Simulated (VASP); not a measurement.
AlO2, 6 atoms in the cell. The structure is orthorhombic, space group Cmcm (No. 63). The conventional cell has a = 2.791 Å, b = 9.338 Å, c = 3.499 Å, α = 90.00°, β = 90.00°, γ = 90.00°. Al (site symmetry m2m) has 6 O at 1.79 to 1.90 Å within 2.4 Å. O (site symmetry m2m) has 2 O at 1.81 Å and 2 Al at 1.88 Å within 2.4 Å. Within 2.6 Å of O (site symmetry m2m) lie 4 Al at 1.79 to 1.90 Å and 7 O at 2.42 to 2.56 Å. 

```yaml
Program: VASP 6.6.1
Task: single point
Functional: PBEsol
Potentials_or_basis: VASP PAW PBE potentials, release 64 (Al, O)
Cutoff: 520 eV
k_mesh: 9 × 9 × 7
Occupations: fermi-dirac, width 0.05 eV
Spin: no spin polarisation
Dipole_correction: no
Further_INCAR_settings: ALGO = Normal; EDIFF = 1e-07; NBANDS = 24
```

Potentials or basis: VASP PAW PBE potentials, release 64 (Al, O).

Launch:

```bash
$ cat potpaw_PBE.64/Al/POTCAR potpaw_PBE.64/O/POTCAR > POTCAR
$ mpirun -np 1 vasp_std > vasp.out
```

Hardware: 1 thread of Intel(R) Xeon(R) 6975P-C (Granite Rapids), with other jobs on the host.

**Question.** Estimate the wall time of this run.

**Answer.** It took 65 s on 1 thread of Intel(R) Xeon(R) 6975P-C (Granite Rapids), with other jobs on the host, peak memory 0.22 GiB. Counts: scf iterations 15, k points 100.
